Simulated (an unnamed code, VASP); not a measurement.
## Two plane-wave programs on CdS5

```xyz
6
Lattice="6.1038 0.0000 0.0000 -3.0519 5.2861 0.0000 0.0000 0.0000 4.7431" Properties=species:S:1:pos:R:3 pbc="T T T"
Cd    0.0000    0.0000    0.0000
S     0.0000    3.5241    0.0000
S     3.0519    1.7620    0.0000
S     3.0519    0.0000    2.3715
S     1.5260    2.6430    2.3715
S    -1.5260    2.6430    2.3715
```

Change from the starting cell: species swapped into the LaCo5 type (P6/mmm, No. 191).

Alike in both runs: task relaxation of cell and atoms; functional PBE; k mesh 3 × 3 × 4; occupations gaussian, width 0.1 eV; no spin polarisation.

```csv
,VASP,unnamed code
version,VASP 6.6.1,unnamed code
potentials or method,"VASP PAW PBE potentials, release 64 (Cd, S), cutoff 600 eV","scalar-relativistic, plane waves, PAW"
valence electrons in the cell,42,50
```

VASP gave:

* gap on the k mesh at the Fermi level, each at its own relaxed structure (eV): none
* relaxed volume (Å³/atom): 20.94
* relaxed cell length with the largest relative difference (Å): 3.163

**Question.** Estimate the unnamed code's values.

**Answer.** gap on the k mesh at the Fermi level, each at its own relaxed structure (eV): none; relaxed volume (Å³/atom): 20.97; relaxed cell length with the largest relative difference (Å): 3.156.

A gap of «none» marks a metal or a gap that the smearing closes. VASP's potentials hold 42 valence electrons a cell and the unnamed code's 50, so a difference there can come from the potentials and not from the codes.

The k mesh is coarse, so the values compare programs but aren't converged. Noted on VASP's run: the volume moved by over 15 %.

How long it took:

- unnamed code: 33 s of wall time on 1 thread of an Arm Neoverse V1, started by `dft run input.yaml --threads 1 --pin off --max-ram 2560MiB --backend cpu --events-out ev --progress --plain --runs-dir out`.

Each time is that of a single run on a host shared with other jobs, which can slow it. The unnamed code's time covers its whole relaxation, of 12 steps. The unnamed code was a development build.
